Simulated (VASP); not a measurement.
# Al in VASP: single point with PBE+D4

Aim: the single point of Al with PBE+D4.

Everything below comes from runs of VASP 6.6.1. Logs are shortened: lines on timing, memory, paths and dates and some standing lists are left out, and cuts for length are marked.

## 1. The cell of the first run

The cell holds a slab with vacuum, 3 atoms: a = 2.893 Å, b = 2.893 Å, c = 28.502 Å, α = 90.00°, β = 90.00°, γ = 120.00°.

## 2. Single point, PBE+D4

Contents of INCAR:

```
SYSTEM = Al
  ALGO = Normal
  DIPOL = 0.5 0.5 0.326
  EDIFF = 1E-6
  ENCUT = 400
  GGA = PE
  GGA_COMPAT = .False.
  IDIPOL = 3
  ISIF = 2
  ISMEAR = 1
  IVDW = 13
  LASPH = .True.
  LCHARG = .True.
  LDIPOL = .True.
  LELF = .True.
  LREAL = .False.
  LVACPOTAV = .True.
  LVHAR = .True.
  LWAVE = .False.
  NBANDS = 12
  NELM = 120
  NELMDL = -8
  PREC = Accurate
  SIGMA = 0.1
```

Contents of KPOINTS:

```
k-points
0
Gamma
  15 15 1
  0 0 0
```

Contents of POSCAR:

```
Al
1.0
    2.8932944921      0.0000000000      0.0000000000
   -1.4466472461      2.5056665308      0.0000000000
    0.0000000000      0.0000000000     28.5023268524
Al
3
Direct
    0.0000000000      0.0000000000      0.2455939838
    0.6666666667      0.3333333333      0.3263187669
    0.3333333333      0.6666666667      0.4072006754
```

Potentials or basis: VASP PAW PBE potentials, release 64 (Al).

The run is started by

```console
cat potpaw_PBE.64/Al/POTCAR > POTCAR
mpirun -np 1 vasp_std > vasp.out
```

OUTCAR:

```text
SYSTEM = Al
   EDIFF = 1E-6
   ENCUT = 400
   GGA = PE
   ISIF = 2
   ISMEAR = 1
   IVDW = 13
   LASPH = .True.
   LREAL = .False.
   NELM = 120
   NELMDL = -8
   PREC = Accurate

 ion  position               nearest neighbor table
   1  0.000  0.000  0.246-   2 2.84   2 2.84   2 2.84
   2  0.667  0.333  0.326-   1 2.84   1 2.84   1 2.84   3 2.85   3 2.85   3 2.85
   3  0.333  0.667  0.407-   2 2.85   2 2.85   2 2.85

  LATTYP: Found a hexagonal cell.
 ALAT       =     2.8932944921
 C/A-ratio  =     9.8511668723

  Lattice vectors:

 A1 = (   2.8932944921,   0.0000000000,   0.0000000000)
 A2 = (  -1.4466472461,   2.5056665308,   0.0000000000)
 A3 = (   0.0000000000,   0.0000000000,  28.5023268524)

Analysis of symmetry for initial positions (statically):
=====================================================================
 Subroutine PRICEL returns:
 Original cell was already a primitive cell.

 Routine SETGRP: Setting up the symmetry group for a
 hexagonal supercell.

 Subroutine GETGRP returns: Found  6 space group operations
 (whereof  6 operations were pure point group operations)
 out of a pool of 24 trial point group operations.

The static configuration has the point symmetry C_3v.

Analysis of symmetry for dynamics (positions and initial velocities):
=====================================================================
 Subroutine PRICEL returns:
 Original cell was already a primitive cell.

 Routine SETGRP: Setting up the symmetry group for a
 hexagonal supercell.

 Subroutine GETGRP returns: Found  6 space group operations
 (whereof  6 operations were pure point group operations)
 out of a pool of 24 trial point group operations.

The dynamic configuration has the point symmetry C_3v.

 Subroutine INISYM returns: Found  6 space group operations
 (whereof  6 operations are pure point group operations),
 and found     1 'primitive' translations

----------------------------------------------------------------------------------------

                                     Primitive cell

  volume of cell :     206.6314

  direct lattice vectors                    reciprocal lattice vectors
     2.893294492  0.000000000  0.000000000     0.345626760  0.199547703  0.000000000
    -1.446647246  2.505666531  0.000000000     0.000000000  0.399095405  0.000000000
     0.000000000  0.000000000 28.502326852     0.000000000  0.000000000  0.035084855

  length of vectors
     2.893294492  2.893294492 28.502326852     0.399095405  0.399095405  0.035084855

  position of ions in fractional coordinates (direct lattice)
     0.000000000  0.000000000  0.245593984
     0.666666667  0.333333333  0.326318767
     0.333333333  0.666666667  0.407200675

  ion indices of the primitive-cell ions
   primitive index   ion index
                 1           1
                 2           2
                 3           3

----------------------------------------------------------------------------------------

 KPOINTS: k-points

Automatic generation of k-mesh.
 Grid dimensions read from file:
 generate k-points for:   15   15    1

 Generating k-lattice:

  Cartesian coordinates                     Fractional coordinates (reciprocal lattice)
     0.023041784  0.013303180  0.000000000     0.066666667  0.000000000  0.000000000
     0.000000000  0.026606360  0.000000000     0.000000000  0.066666667  0.000000000
     0.000000000  0.000000000  0.035084855     0.000000000  0.000000000  1.000000000

  Length of vectors
     0.026606360  0.026606360  0.035084855

  Shift w.r.t. Gamma in fractional coordinates (k-lattice)
     0.000000000  0.000000000  0.000000000

 Subroutine IBZKPT returns following result:
 ===========================================

 Found     27 irreducible k-points:

 Following reciprocal coordinates:
            Coordinates               Weight
  0.000000  0.000000  0.000000      1.000000
  0.066667 -0.000000  0.000000      6.000000
  0.133333 -0.000000  0.000000      6.000000
  0.200000  0.000000  0.000000      6.000000
  0.266667 -0.000000  0.000000      6.000000
  0.333333 -0.000000  0.000000      6.000000
[... 16 lines left out ...]
  0.333333  0.200000  0.000000     12.000000
  0.400000  0.200000  0.000000      6.000000
 [... further k-points ...]
   k-points           NKPTS =     27   k-points in BZ     NKDIM =     27   number of bands    NBANDS=     12
   number of dos      NEDOS =    301   number of ions     NIONS =      3
   total plane-waves  NPLWV =  76800
   dimension x,y,z NGX =    20 NGY =   20 NGZ =  192
   dimension x,y,z NGXF=    40 NGYF=   40 NGZF=  384
   ions per type =               3
   NGX,Y,Z   is equivalent  to a cutoff of  11.49, 11.49, 11.20 a.u.
   NGXF,Y,Z  is equivalent  to a cutoff of  22.98, 22.98, 22.40 a.u.
 SYSTEM =  Al
   PREC   = accura    normal or accurate (medium, high low for compatibility)
   ISTART =      0    job   : 0-new  1-cont  2-samecut
   ICHARG =      2    charge: 1-file 2-atom 10-const
   ISPIN  =      1    spin polarized calculation?
   LNONCOLLINEAR =      F non collinear calculations
   LSORBIT =      F    spin-orbit coupling
   LASPH  =      T    aspherical Exc in radial PAW
   ENCUT  =  400.0 eV  29.40 Ry    5.42 a.u.   4.72  4.72 46.48*2*pi/ulx,y,z
   NELM   =    120;   NELMIN=  2; NELMDL= -8     # of ELM steps
   EDIFF  = 0.1E-05   stopping-criterion for ELM
   LREAL  =      F    real-space projection
   EDIFFG = 0.1E-04   stopping-criterion for IOM
   NSW    =      0    number of steps for IOM
   IBRION =     -1    ionic relax: 0-MD 1-quasi-New 2-CG
   NFREE  =      0    steps in history (QN), initial steepest desc. (CG)
   ISIF   =      2    stress and relaxation
   ISYM   =      2    0-nonsym 1-usesym 2-fastsym
   POTIM  = 0.5000    time-step for ionic-motion
   TEBEG  =    0.0;   TEEND  =   0.0 temperature during run
   PSTRESS=    0.0 pullay stress
   NELECT =       9.0000    total number of electrons
   NUPDOWN=      -1.0000    fix difference up-down
   EMIN   =  10.00;   EMAX   =-10.00  energy-range for DOS
   EFERMI =   0.00;   METHOD = LEGACY
   ISMEAR =     1;   SIGMA  =   0.10  broadening in eV -4-tet -1-fermi 0-gaus
   EFERMI_NEDOS =   21; number of points for ismear=-14 and -15
   IALGO  =     38    algorithm
   IMIX   =      4    mixing-type and parameters
     AMIX     =   0.40;   BMIX     =  1.00
     AMIX_MAG =   1.60;   BMIX_MAG =  1.00
  volume/ion in A,a.u.               =      68.88       464.81
  Fermi-wavevector in a.u.,A,eV,Ry     =   0.576001  1.088485  4.514110  0.331778
  Thomas-Fermi vector in A             =   1.618325
   LORBIT       =      0    0 simple, 1 ext, 2 COOP (PROOUT), +10 PAW based schemes
   GGA     = PE    functional components
   LHFCALC =     F    Hartree Fock is set to
   AEXX    =    0.0000 exact exchange contribution
   IVDW    =    13    specifies the selected vdW correction
   LEPSILON=     F    determine dielectric tensor
   LRPA    =     F    only Hartree local field effects (RPA)
 non-spin polarized calculation
 Methfessel and Paxton  Order N= 1 SIGMA  =   0.10
  energy-cutoff  :      400.00
  volume of cell :      206.63
 maximum number of plane-waves:      3789
 NGX is ok and might be reduce to    20

 dipolmoment           0.000000      0.000000      0.000045 electrons x Angstroem

 number of electron       9.0000000 magnetization

 dipolmoment           0.000000      0.000000     -0.000064 electrons x Angstroem

 Free energy of the ion-electron system (eV)
  ---------------------------------------------------
  ext. energy  EPLUGINS =         0.00000000
  ---------------------------------------------------
  free energy    TOTEN  =       -10.51245108 eV

  energy without entropy =      -10.51045866  energy(sigma->0) =      -10.51178694

 E-fermi :  -0.9924     XC(G=0):  -3.1141

 val. band max:       -1.0036259609   @ k =   0.4000   0.2000   0.0000
 cond. band min:      -0.9368136248   @ k =   0.3333   0.0667   0.0000
 fundamental gap:      0.0668123361
 Fermi energy:        -0.9924471265

 k-point     1 :       0.0000    0.0000    0.0000
  band No.  band energies     occupation
      1     -11.4945      2.00000
      2      -9.7676      2.00000
      3      -7.0682      2.00000
      4      -3.9874      2.00000
      5      -0.4407     -0.00000
      6       1.9740      0.00000
      7       2.7628      0.00000
      8       3.1751      0.00000
      9       3.3099      0.00000
     10       4.3666      0.00000
     11       4.4107      0.00000
     12       6.0001      0.00000

 k-point     2 :       0.0667   -0.0000    0.0000
  band No.  band energies     occupation
      1     -11.3900      2.00000
      2      -9.6640      2.00000
      3      -6.9648      2.00000
      4      -3.8890      2.00000
      5      -0.3426     -0.00000
      6       2.0754      0.00000
      7       2.8680      0.00000
      8       3.2801      0.00000
      9       3.4142      0.00000
     10       4.4666      0.00000
     11       4.5146      0.00000
     12       6.0935      0.00000

 k-point     3 :       0.1333   -0.0000    0.0000
  band No.  band energies     occupation
      1     -11.0772      2.00000
      2      -9.3535      2.00000
      3      -6.6553      2.00000
      4      -3.5940      2.00000
      5      -0.0512     -0.00000
      6       2.3741      0.00000
      7       3.1821      0.00000
      8       3.5933      0.00000
      9       3.7223      0.00000
     10       4.7275      0.00000
     11       4.8198      0.00000
     12       5.4181      0.00000
[... 286 lines left out ...]
 k-point    23 :       0.3333    0.2000    0.0000
  band No.  band energies     occupation
      1      -6.4658      2.00000
      2      -4.7962      2.00000
      3      -3.5147      2.00000
      4      -2.2060      2.00000
      5      -1.6478      2.00000
      6      -0.5520     -0.00000
      7       0.8101     -0.00000
      8       0.8873     -0.00000
      9       1.4733      0.00000
     10       3.5626      0.00000
     11       3.9507      0.00000
     12       4.7779      0.00000

 k-point    24 :       0.4000    0.2000    0.0000
  band No.  band energies     occupation
      1      -5.0741      2.00000
      2      -5.0582      2.00000
      3      -3.6551      2.00000
      4      -3.1193      2.00000
      5      -1.0036      1.18790
      6      -0.8409     -0.05391
      7      -0.0910     -0.00000
      8       1.1794      0.00000
      9       2.1994      0.00000
     10       2.2925      0.00000
     11       3.8034      0.00000
     12       5.4922      0.00000

 [... further k-points ...]

------------------------ aborting loop because EDIFF is reached ----------------------------------------

 vacuum level on the upper side and lower side of the slab       (xc-potential included)        -0.108        -0.104

  DFT-D4 for vdW energy calculation

  Edisp (eV):   -0.72197

  FORCE on cell =-STRESS in cart. coord.  units (eV):
  Direction    XX          YY          ZZ          XY          YZ          ZX
  --------------------------------------------------------------------------------------
  -------------------------------------------------------------------------------------
  Total      -2.40447    -2.40447    -0.14779     0.00000     0.00000     0.00000
  in kB     -18.64380   -18.64380    -1.14592     0.00000     0.00000     0.00000
  external pressure =      -12.81 kB  Pullay stress =        0.00 kB

 VOLUME and BASIS-vectors are now :
 -----------------------------------------------------------------------------
  energy-cutoff  :      400.00
  volume of cell :      206.63
      direct lattice vectors                 reciprocal lattice vectors
     2.893294492  0.000000000  0.000000000     0.345626760  0.199547703  0.000000000
    -1.446647246  2.505666531  0.000000000     0.000000000  0.399095405  0.000000000
     0.000000000  0.000000000 28.502326852     0.000000000  0.000000000  0.035084855

 POSITION                                       TOTAL-FORCE (eV/Angst)
 -----------------------------------------------------------------------------------
      0.00000      0.00000      7.00000        -0.000000     -0.000000      0.025332
      1.44665      0.83522      9.30084        -0.000000      0.000000      0.013373
     -0.00000      1.67044     11.60617         0.000000     -0.000000     -0.038705
 -----------------------------------------------------------------------------------
    total drift:                                0.000000     -0.000000     -0.000041

  FREE ENERGIE OF THE ION-ELECTRON SYSTEM (eV)
  ---------------------------------------------------
  free  energy   TOTEN  =       -11.2344193891 eV

  energy  without entropy=      -11.2324269683  energy(sigma->0) =      -11.23375525

 vacuum level on the upper side and lower side of the slab         2.909         2.910
```

Run time: 62 s. Hardware: 1 thread of Intel Xeon 8481C, shared host; peak memory 0.26 GiB.

What came out:

```
Free energy                     : -11.2344 eV
Largest force                   : 0.039 eV/Å
Band gap on the k mesh          : zero (an odd number of electrons rules out a gap without spin polarisation)
Dispersion energy per atom      : -0.241 eV
Work function of the upper face : 3.90 eV
Work function of the lower face : 3.90 eV
```

Forces in eV/Å, atoms in the order of the input:
```
Al   0.000  0.000  0.025
Al   0.000  0.000  0.013
Al   0.000  0.000 -0.039
```

Levels at points of the mesh, in eV from the Fermi level:
| k point | band 1 | band 2 | band 3 | band 4 | band 5 | band 6 | band 7 | band 8 | band 9 |
| --- | --- | --- | --- | --- | --- | --- | --- | --- | --- |
| (0.00, 0.00, 0.00) | -10.50 | -8.78 | -6.08 | -2.99 | 0.55 | 2.97 | 3.76 | 4.17 | 4.30 |

The gap in the log of VASP goes by the Fermi energy; the results here count the filled bands.